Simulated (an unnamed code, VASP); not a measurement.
**Ca in VASP and in the unnamed code**

INCAR

```
SYSTEM = Ca
PREC     = Accurate       ! precision mode
ENCUT    = 520            ! plane-wave cutoff, eV
EDIFF    = 1E-6           ! SCF threshold, eV
ISMEAR   = -1             ! smearing method
SIGMA    = 0.05           ! smearing width, eV
LREAL    = .FALSE.        ! projectors in reciprocal space
LASPH    = .TRUE.         ! aspherical terms in the spheres
NELM     = 100            ! most SCF steps
ALGO     = Normal         ! electronic algorithm
ISIF     = 2              ! what is computed and relaxed
LWAVE    = .FALSE.        ! write WAVECAR
LCHARG   = .FALSE.        ! write CHGCAR
GGA      = PS             ! functional
NBANDS   = 17             ! bands
```

KPOINTS

```
Automatic mesh
0
G
  9 9 9
  0 0 0
```

File POSCAR:

```
Ca
1.0
    0.0000000000      4.1399901006      4.1399901006
    4.1399901006      0.0000000000      4.1399901006
    4.1399901006      4.1399901006      0.0000000000
Ca
2
Direct
   -0.1250000000     -0.1250000000     -0.1250000000
    0.1250000000      0.1250000000      0.1250000000
```

Input for the unnamed code:

```yaml
crystal:
  lattice:
    - [0.0, 4.1399901006, 4.1399901006]
    - [4.1399901006, 0.0, 4.1399901006]
    - [4.1399901006, 4.1399901006, 0.0]
  atoms:
    - { symbol: Ca, position: [-0.125, -0.125, -0.125] }
    - { symbol: Ca, position: [0.125, 0.125, 0.125] }
kpoints:
  mp_grid: { grid: [9, 9, 9] }
scf:
  occupations: { method: fermi_dirac, width: 0.05 }
hamiltonian:
  xc: pbesol
  pseudopotentials: { kind: all_electron, lapw: { basis_error: 0.001 } }
output:
  forces: true
  stress: true
  eigenvalues: true
  populations: true
```

Change from the starting cell: volume scaled by 0.95, LAPW.

Alike in both runs: task single point; functional PBEsol; k mesh 9 × 9 × 9; occupations fermi-dirac, width 0.05 eV; no spin polarisation.

```csv
,VASP,unnamed code
version,VASP 6.6.1,unnamed code
potentials or method,"VASP PAW PBE potentials, release 64 (Ca_sv), cutoff 520 eV","all-electron LAPW, scalar-relativistic"
```

|  | VASP | unnamed code | unnamed code less VASP |
| --- | --- | --- | --- |
| pressure (GPa) | 0.3 | 0.3 | +0.01 |

VASP's potentials were made for PBE, not for PBEsol. The unnamed code ran all-electron here, and VASP with PAW potentials.

Time and hardware:

|  | VASP | unnamed code |
| --- | --- | --- |
| wall time | not given | 4.8 s |
| run on | 1 core | 1 thread |
| processor | AMD EPYC 9R14 (Zen 4) | Arm Neoverse V1 |
| launch command | `mpirun -np 1 vasp_std > vasp.out` | `dft run input.yaml --threads 1 --pin off --max-ram 2048MiB --backend cpu --events-out ev --progress --plain --runs-dir out` |

Each time is that of a single run on a shared host, so it is rough. A time includes anything else that the run computed. The unnamed code was a development build.
